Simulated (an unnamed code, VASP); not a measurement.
# Two plane-wave programs on Sb

```
Sb
1.0
     3.12240    0.00000    0.00000
     0.00000    4.34752    0.00000
    -0.03891    0.00000    4.40585
Sb
2
Direct
  0.01139 0.25000 0.24117
  0.98861 0.75000 0.75883
```

Alike in both runs: task single point; functional PBEsol-based global hybrid with a share of 0.25 of exact exchange; k mesh 5 × 3 × 3; occupations fermi-dirac, width 0.05 eV; no spin polarisation.

```csv
,VASP,unnamed code
version,VASP 6.6.1,unnamed code
potentials or method,"VASP PAW PBE potentials, release 64 (Sb)",unnamed-code PAW
plane-wave cutoff (eV),520,420
valence electrons in the cell,10,30
```

The unnamed code gave:

* gap on the k mesh at the Fermi level (eV): none
* pressure (GPa): -2.5
* traceless stress, the component that is largest in VASP (GPa): 4.27
* rms of the force components (eV/Å): 0.141

What did VASP give for the same quantities?

gap on the k mesh at the Fermi level (eV): none; pressure (GPa): -3.5; traceless stress, the component that is largest in VASP (GPa): 4.30; rms of the force components (eV/Å): 0.149.

VASP's potentials were made for PBE, not for PBEsol-based global hybrid. Atom by atom the forces differ by 0.008 eV/Å (rms over components). A gap of «none» marks a metal or a gap that the smearing closes. VASP's potentials hold 10 valence electrons a cell and the unnamed code's 30, so a difference there can come from the potentials and not from the codes.

The k mesh is coarse, so the values compare programs but aren't converged. Neither program's run includes spin-orbit coupling.

Time and hardware:

|  | VASP | unnamed code |
| --- | --- | --- |
| wall time | not given | 15 s |
| run on | 1 core | 2 threads |
| processor | AMD EPYC 7R13 (Zen 3) | AMD EPYC 7R13 (Zen 3) |
| GPUs | none | 1 NVIDIA H100 GPU |
| launch command | `mpirun -np 1 vasp_std > vasp.out` | not recorded |

Each run was timed once on a shared host, so it is rough. A run may also have computed things that aren't shown. The unnamed code was a development build. These times show the scale of the cost.
